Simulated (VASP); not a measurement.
# TiAl3 in VASP: a series of runs

Runs on TiAl3. Level: r2SCAN. Tasks: single point.

Everything below comes from runs of VASP 6.6.1. Logs are shortened: lines on timing, memory, paths and dates and some standing lists are left out, and cuts for length are marked.

**1. The cell of the first run**

The cell holds a slab with vacuum, 12 atoms: a = 3.824 Å, b = 3.824 Å, c = 25.705 Å, α = 90.00°, β = 90.00°, γ = 90.00°.

**2. Single point, r2SCAN**

File POSCAR:

```
TiAl3
1.0
    3.8240007095      0.0000000000      0.0000000000
    0.0000000000      3.8240007095      0.0000000000
    0.0000000000      0.0000000000     25.7047876048
Al Ti
9 3
Direct
    0.5000000000      0.0000000000      0.2917744397
    0.0000000000      0.5000000000      0.2917744397
    0.0000000000      0.0000000000      0.3750646638
    0.0000000000      0.5000000000      0.4583548879
    0.5000000000      0.0000000000      0.4583548879
    0.5000000000      0.5000000000      0.5416451121
    0.5000000000      0.0000000000      0.6249353362
    0.0000000000      0.5000000000      0.6249353362
    0.0000000000      0.0000000000      0.7082255603
    0.5000000000      0.5000000000      0.3750646638
    0.0000000000      0.0000000000      0.5416451121
    0.5000000000      0.5000000000      0.7082255603
```

File INCAR.step1:

```
SYSTEM = TiAl3
PREC = Accurate
ENCUT = 520
ISMEAR = 0
SIGMA = 0.1
LREAL = .FALSE.
LASPH = .TRUE.
NELM = 60
LDIPOL = .TRUE.
IDIPOL = 3
DIPOL = 0.5 0.5 0.500
EFIELD = -0.1
NBANDS = 44
GGA = PE
ALGO = Normal
EDIFF = 1E-4
LWAVE = .TRUE.
LCHARG = .FALSE.
```

File INCAR.step2:

```
SYSTEM = TiAl3
PREC = Accurate
ENCUT = 520
EDIFF = 1E-6
ISMEAR = 0
SIGMA = 0.1
LREAL = .FALSE.
LASPH = .TRUE.
NELM = 60
ALGO = Normal
ISIF = 2
LWAVE = .FALSE.
LCHARG = .FALSE.
LDIPOL = .TRUE.
IDIPOL = 3
DIPOL = 0.5 0.5 0.500
METAGGA = R2SCAN
LMIXTAU = .TRUE.
EFIELD = -0.1
NBANDS = 44
ISTART = 1
```

File KPOINTS:

```
regular mesh
0
G
  9 9 1
  0 0 0
```

Potentials or basis: VASP PAW PBE potentials, release 64 (Al, Ti_sv).

On the command line:

```bash
> cat potpaw_PBE.64/Al/POTCAR potpaw_PBE.64/Ti_sv/POTCAR > POTCAR
> cp INCAR.step1 INCAR
> mpirun -np 1 vasp_std > vasp.out
> cp INCAR.step2 INCAR
> mpirun -np 1 vasp_std > vasp.out
```

OUTCAR:

```text
SYSTEM = TiAl3
   PREC = Accurate
   ENCUT = 520
   EDIFF = 1E-6
   ISMEAR = 0
   LREAL = .FALSE.
   LASPH = .TRUE.
   NELM = 60
   ISIF = 2
   METAGGA = R2SCAN
   ISTART = 1

 ion  position               nearest neighbor table
   1  0.500  0.000  0.292-   2 2.70   2 2.70   2 2.70   2 2.70  10 2.87  10 2.87   3 2.87   3 2.87

   2  0.000  0.500  0.292-   1 2.70   1 2.70   1 2.70   1 2.70   3 2.87  10 2.87  10 2.87   3 2.87

   3  0.000  0.000  0.375-  10 2.70  10 2.70  10 2.70  10 2.70   5 2.87   5 2.87   4 2.87   4 2.87
                             1 2.87   2 2.87   2 2.87   1 2.87
   4  0.000  0.500  0.458-   5 2.70   5 2.70   5 2.70   5 2.70   3 2.87  10 2.87  10 2.87   3 2.87
                             6 2.87   6 2.87  11 2.87  11 2.87
   5  0.500  0.000  0.458-   4 2.70   4 2.70   4 2.70   4 2.70  10 2.87   3 2.87  10 2.87   3 2.87
                             6 2.87   6 2.87  11 2.87  11 2.87
   6  0.500  0.500  0.542-  11 2.70  11 2.70  11 2.70  11 2.70   8 2.87   8 2.87   7 2.87   7 2.87
                             4 2.87   5 2.87   5 2.87   4 2.87
   7  0.500  0.000  0.625-   8 2.70   8 2.70   8 2.70   8 2.70   6 2.87  11 2.87  11 2.87   6 2.87
                             9 2.87   9 2.87  12 2.87  12 2.87
   8  0.000  0.500  0.625-   7 2.70   7 2.70   7 2.70   7 2.70  11 2.87   6 2.87  11 2.87   6 2.87
                             9 2.87   9 2.87  12 2.87  12 2.87
   9  0.000  0.000  0.708-  12 2.70  12 2.70  12 2.70  12 2.70   8 2.87   7 2.87   7 2.87   8 2.87

  10  0.500  0.500  0.375-   3 2.70   3 2.70   3 2.70   3 2.70   5 2.87   5 2.87   4 2.87   4 2.87
                             2 2.87   1 2.87   2 2.87   1 2.87
  11  0.000  0.000  0.542-   6 2.70   6 2.70   6 2.70   6 2.70   8 2.87   8 2.87   7 2.87   7 2.87
                             5 2.87   4 2.87   5 2.87   4 2.87
  12  0.500  0.500  0.708-   9 2.70   9 2.70   9 2.70   9 2.70   8 2.87   8 2.87   7 2.87   7 2.87

  LATTYP: Found a simple tetragonal cell.
 ALAT       =     3.8240007095
 C/A-ratio  =     6.7219620386

  Lattice vectors:

 A1 = (   3.8240007095,   0.0000000000,   0.0000000000)
 A2 = (   0.0000000000,   3.8240007095,   0.0000000000)
 A3 = (   0.0000000000,   0.0000000000,  25.7047876048)

Analysis of symmetry for initial positions (statically):
=====================================================================
 Subroutine PRICEL returns:
 Original cell was already a primitive cell.

 Routine SETGRP: Setting up the symmetry group for a
 simple tetragonal supercell.

 Subroutine GETGRP returns: Found  8 space group operations
 (whereof  8 operations were pure point group operations)
 out of a pool of 16 trial point group operations.

The static configuration has the point symmetry C_4v.

Analysis of symmetry for dynamics (positions and initial velocities):
=====================================================================
 An external electric field (EFIELD) may reduce the allowed symmetry operations
 Subroutine PRICEL returns:
 Original cell was already a primitive cell.

 Routine SETGRP: Setting up the symmetry group for a
 simple tetragonal supercell.

 Subroutine GETGRP returns: Found  8 space group operations
 (whereof  8 operations were pure point group operations)
 out of a pool of 16 trial point group operations.

The dynamic configuration has the point symmetry C_4v.

 Subroutine INISYM returns: Found  8 space group operations
 (whereof  8 operations are pure point group operations),
 and found     1 'primitive' translations

----------------------------------------------------------------------------------------

                                     Primitive cell

  volume of cell :     375.8806

  direct lattice vectors                    reciprocal lattice vectors
     3.824000709  0.000000000  0.000000000     0.261506228  0.000000000  0.000000000
     0.000000000  3.824000709  0.000000000     0.000000000  0.261506228  0.000000000
     0.000000000  0.000000000 25.704787605     0.000000000  0.000000000  0.038903259

  length of vectors
     3.824000709  3.824000709 25.704787605     0.261506228  0.261506228  0.038903259

  position of ions in fractional coordinates (direct lattice)
     0.500000000  0.000000000  0.291774440
     0.000000000  0.500000000  0.291774440
     0.000000000  0.000000000  0.375064664
     0.000000000  0.500000000  0.458354888
     0.500000000  0.000000000  0.458354888
     0.500000000  0.500000000  0.541645112
[... 48 lines left out ...]
 Following reciprocal coordinates:
            Coordinates               Weight
  0.000000  0.000000  0.000000      1.000000
  0.111111  0.000000  0.000000      4.000000
  0.222222  0.000000  0.000000      4.000000
  0.333333  0.000000  0.000000      4.000000
  0.444444  0.000000  0.000000      4.000000
  0.111111  0.111111  0.000000      4.000000
  0.222222  0.111111  0.000000      8.000000
  0.333333  0.111111  0.000000      8.000000
  0.444444  0.111111  0.000000      8.000000
  0.222222  0.222222  0.000000      4.000000
  0.333333  0.222222  0.000000      8.000000
  0.444444  0.222222  0.000000      8.000000
  0.333333  0.333333  0.000000      4.000000
  0.444444  0.333333  0.000000      8.000000
  0.444444  0.444444  0.000000      4.000000
   k-points           NKPTS =     15   k-points in BZ     NKDIM =     15   number of bands    NBANDS=     44
   number of dos      NEDOS =    301   number of ions     NIONS =     12
   total plane-waves  NPLWV = 150528
   dimension x,y,z NGX =    28 NGY =   28 NGZ =  192
   dimension x,y,z NGXF=    56 NGYF=   56 NGZF=  384
   ions per type =               9   3
   NGX,Y,Z   is equivalent  to a cutoff of  12.17, 12.17, 12.42 a.u.
   NGXF,Y,Z  is equivalent  to a cutoff of  24.35, 24.35, 24.84 a.u.
 SYSTEM =  TiAl3
   PREC   = accura    normal or accurate (medium, high low for compatibility)
   ISTART =      1    job   : 0-new  1-cont  2-samecut
   ICHARG =      0    charge: 1-file 2-atom 10-const
   ISPIN  =      1    spin polarized calculation?
   LNONCOLLINEAR =      F non collinear calculations
   LSORBIT =      F    spin-orbit coupling
   LASPH  =      T    aspherical Exc in radial PAW
   ENCUT  =  520.0 eV  38.22 Ry    6.18 a.u.   7.11  7.11 47.79*2*pi/ulx,y,z
   NELM   =     60;   NELMIN=  2; NELMDL=  0     # of ELM steps
   EDIFF  = 0.1E-05   stopping-criterion for ELM
   LREAL  =      F    real-space projection
   EDIFFG = 0.1E-04   stopping-criterion for IOM
   NSW    =      0    number of steps for IOM
   IBRION =     -1    ionic relax: 0-MD 1-quasi-New 2-CG
   NFREE  =      0    steps in history (QN), initial steepest desc. (CG)
   ISIF   =      2    stress and relaxation
   ISYM   =      2    0-nonsym 1-usesym 2-fastsym
   POTIM  = 0.5000    time-step for ionic-motion
   TEBEG  =    0.0;   TEEND  =   0.0 temperature during run
   PSTRESS=    0.0 pullay stress
   NELECT =      63.0000    total number of electrons
   NUPDOWN=      -1.0000    fix difference up-down
   EMIN   =  10.00;   EMAX   =-10.00  energy-range for DOS
   EFERMI =   0.00;   METHOD = LEGACY
   ISMEAR =     0;   SIGMA  =   0.10  broadening in eV -4-tet -1-fermi 0-gaus
   EFERMI_NEDOS =   21; number of points for ismear=-14 and -15
   IALGO  =     38    algorithm
   IMIX   =      4    mixing-type and parameters
     AMIX     =   0.40;   BMIX     =  1.00
     AMIX_MAG =   1.60;   BMIX_MAG =  1.00
  volume/ion in A,a.u.               =      31.32       211.38
  Fermi-wavevector in a.u.,A,eV,Ry     =   0.902620  1.705705 11.084982  0.814723
  Thomas-Fermi vector in A             =   2.025846
   LORBIT       =      0    0 simple, 1 ext, 2 COOP (PROOUT), +10 PAW based schemes
   METAGGA = R2SCAN    functional components
   LHFCALC =     F    Hartree Fock is set to
   AEXX    =    0.0000 exact exchange contribution
   IVDW    =     0    specifies the selected vdW correction
   LEPSILON=     F    determine dielectric tensor
   LRPA    =     F    only Hartree local field effects (RPA)
 non-spin polarized calculation
 Gauss-broadening in eV      SIGMA  =   0.10
  energy-cutoff  :      520.00
  volume of cell :      375.88
 maximum number of plane-waves:     10156
   NGX = 15   NGY = 15   NGZ = 95

 number of electron      63.0000010 magnetization

 dipolmoment           0.000000      0.000000     -0.117793 electrons x Angstroem

 Free energy of the ion-electron system (eV)
  ---------------------------------------------------
  ext. energy  EPLUGINS =         0.00000000
  ---------------------------------------------------
  free energy    TOTEN  =      -101.09322817 eV

  energy without entropy =     -101.04959134  energy(sigma->0) =     -101.07140976

 E-fermi :   2.2426     XC(G=0):  -6.4796

 val. band max:        2.2406614749   @ k =   0.4444   0.4444   0.0000
 cond. band min:       2.2485336450   @ k =   0.1111   0.0000   0.0000
 fundamental gap:      0.0078721702
 Fermi energy:         2.2426084703

 k-point     1 :       0.0000    0.0000    0.0000
  band No.  band energies     occupation
      1     -57.0011      2.00000
      2     -56.7919      2.00000
      3     -56.6695      2.00000
      4     -32.3829      2.00000
      5     -32.1550      2.00000
      6     -32.1550      2.00000
[... 679 lines left out ...]
     42       4.3532      0.00000
     43       4.4122      0.00000
 [bands above 43 left out]

------------------------ aborting loop because EDIFF is reached ----------------------------------------

 vacuum level on the upper side and lower side of the slab       (xc-potential included)         0.531        -0.554

  FORCE on cell =-STRESS in cart. coord.  units (eV):
  Direction    XX          YY          ZZ          XY          YZ          ZX
  --------------------------------------------------------------------------------------
  -------------------------------------------------------------------------------------
  Total       -1.4716082     -1.4716082     -2.6356150      0.0000000      0.0000000      0.0000000
  in kB       -6.2726755     -6.2726755    -11.2342118      0.0000000      0.0000000      0.0000000
  external PRESSURE =      -7.9265209 kB  Pullay stress =       0.0000000 kB

 VOLUME and BASIS-vectors are now :
 -----------------------------------------------------------------------------
  energy-cutoff  :      520.00
  volume of cell :      375.88
      direct lattice vectors                 reciprocal lattice vectors
     3.824000709  0.000000000  0.000000000     0.261506228  0.000000000  0.000000000
     0.000000000  3.824000709  0.000000000     0.000000000  0.261506228  0.000000000
     0.000000000  0.000000000 25.704787605     0.000000000  0.000000000  0.038903259

 POSITION                                       TOTAL-FORCE (eV/Angst)
 -----------------------------------------------------------------------------------
      1.91200      0.00000      7.50000         0.000000      0.000000      0.398045
      0.00000      1.91200      7.50000         0.000000     -0.000000      0.398045
      0.00000      0.00000      9.64096         0.000000      0.000000      0.086511
      0.00000      1.91200     11.78192        -0.000000      0.000000     -0.066085
      1.91200      0.00000     11.78192         0.000000      0.000000     -0.066085
      1.91200      1.91200     13.92287         0.000000     -0.000000      0.071617
      1.91200      0.00000     16.06383         0.000000     -0.000000      0.136492
      0.00000      1.91200     16.06383         0.000000     -0.000000      0.136492
      0.00000      0.00000     18.20479         0.000000     -0.000000      0.003890
      1.91200      1.91200      9.64096         0.000000     -0.000000     -0.678126
      0.00000      0.00000     13.92287        -0.000000     -0.000000     -0.214699
      1.91200      1.91200     18.20479         0.000000      0.000000     -0.206097
 -----------------------------------------------------------------------------------
    total drift:                                0.000000      0.000000      0.003871

  FREE ENERGIE OF THE ION-ELECTRON SYSTEM (eV)
  ---------------------------------------------------
  free  energy   TOTEN  =      -101.0932281732 eV

  energy  without entropy=     -101.0495913427  energy(sigma->0) =     -101.07140976

 vacuum level on the upper side and lower side of the slab         6.971         5.914
```

It took 63 min on 1 thread of Intel Xeon 8259CL, shared host; peak memory 0.51 GiB.

Results:

| Quantity | Value |
| --- | --- |
| Free energy | -101.0932 eV |
| Largest force | 0.678 eV/Å |
| Band gap on the k mesh | zero (an odd number of electrons rules out a gap without spin polarisation) |

Forces on the atoms (eV/Å):
```
Al   0.000  0.000  0.398
Al   0.000  0.000  0.398
Al   0.000  0.000  0.087
Al   0.000  0.000 -0.066
Al   0.000  0.000 -0.066
Al   0.000  0.000  0.072
Al   0.000  0.000  0.136
Al   0.000  0.000  0.136
Al   0.000  0.000  0.004
Ti   0.000  0.000 -0.678
Ti   0.000  0.000 -0.215
Ti   0.000  0.000 -0.206
```

Caveat: the PAW data sets were made with another functional, which shifts forces and pressure a little.

**3. Single point, r2SCAN**

This run uses another cell than the first one.

File POSCAR:

```
TiAl3
1.0
    3.8240007095      0.0000000000      0.0000000000
    0.0000000000      3.8240007095      0.0000000000
    0.0000000000      0.0000000000     20.7047876048
Al Ti
9 3
Direct
    0.5000000000      0.0000000000      0.2414900406
    0.0000000000      0.5000000000      0.2414900406
    0.0000000000      0.0000000000      0.3448940244
    0.0000000000      0.5000000000      0.4482980081
    0.5000000000      0.0000000000      0.4482980081
    0.5000000000      0.5000000000      0.5517019919
    0.5000000000      0.0000000000      0.6551059756
    0.0000000000      0.5000000000      0.6551059756
    0.0000000000      0.0000000000      0.7585099594
    0.5000000000      0.5000000000      0.3448940244
    0.0000000000      0.0000000000      0.5517019919
    0.5000000000      0.5000000000      0.7585099594
```

File INCAR.step1:

```
SYSTEM = TiAl3
PREC = Accurate ; ENCUT = 520
ISMEAR = 0 ; SIGMA = 0.1
LREAL = .False. ; LASPH = .True.
NELM = 100 ; LDIPOL = .True.
IDIPOL = 3 ; DIPOL = 0.5 0.5 0.500
NBANDS = 44 ; GGA = PE
ALGO = Normal ; EDIFF = 1E-4
LWAVE = .True. ; LCHARG = .False.
```

File INCAR.step2:

```
SYSTEM = TiAl3
PREC = Accurate ; ENCUT = 520
EDIFF = 1E-6 ; ISMEAR = 0
SIGMA = 0.1 ; LREAL = .False.
LASPH = .True. ; NELM = 100
ALGO = Normal ; ISIF = 2
LWAVE = .False. ; LCHARG = .False.
LDIPOL = .True. ; IDIPOL = 3
DIPOL = 0.5 0.5 0.500 ; METAGGA = R2SCAN
LMIXTAU = .True. ; NBANDS = 44
ISTART = 1
```

File KPOINTS:

```
Automatic mesh
0
Gamma
  9 9 1
  0 0 0
```

Potentials or basis: VASP PAW PBE potentials, release 64 (Al, Ti_sv).

On the command line:

```bash
> cat potpaw_PBE.64/Al/POTCAR potpaw_PBE.64/Ti_sv/POTCAR > POTCAR
> cp INCAR.step1 INCAR
> mpirun -np 1 vasp_std > vasp.out
> cp INCAR.step2 INCAR
> mpirun -np 1 vasp_std > vasp.out
```

It took 12 min on 1 thread of Intel Xeon 6975P-C (Granite Rapids), shared host; peak memory 0.46 GiB.

The run converged. Its results:

* Free energy: -101.0859 eV
* Largest force: 0.681 eV/Å
* Band gap on the k mesh: zero (an odd number of electrons rules out a gap without spin polarisation)

Forces in eV/Å, atoms in the order of the input:
```
Al   0.000  0.000  0.399
Al   0.000  0.000  0.399
Al   0.000  0.000  0.090
Al   0.000  0.000 -0.067
Al   0.000  0.000 -0.067
Al   0.000  0.000  0.073
Al   0.000  0.000  0.137
Al   0.000  0.000  0.137
Al   0.000  0.000  0.013
Ti   0.000  0.000 -0.681
Ti   0.000  0.000 -0.214
Ti   0.000  0.000 -0.219
```

Levels at points of the mesh, in eV from the Fermi level:
```
           k point  band 29  band 30  band 31  band 32  band 33  band 34
(0.00, 0.00, 0.00)    -0.85    -0.34     0.07     0.71     0.79     0.79
```

Caveat: the PAW data sets were made with another functional, which shifts forces and pressure a little.

(Continued in part 2 of 2.)
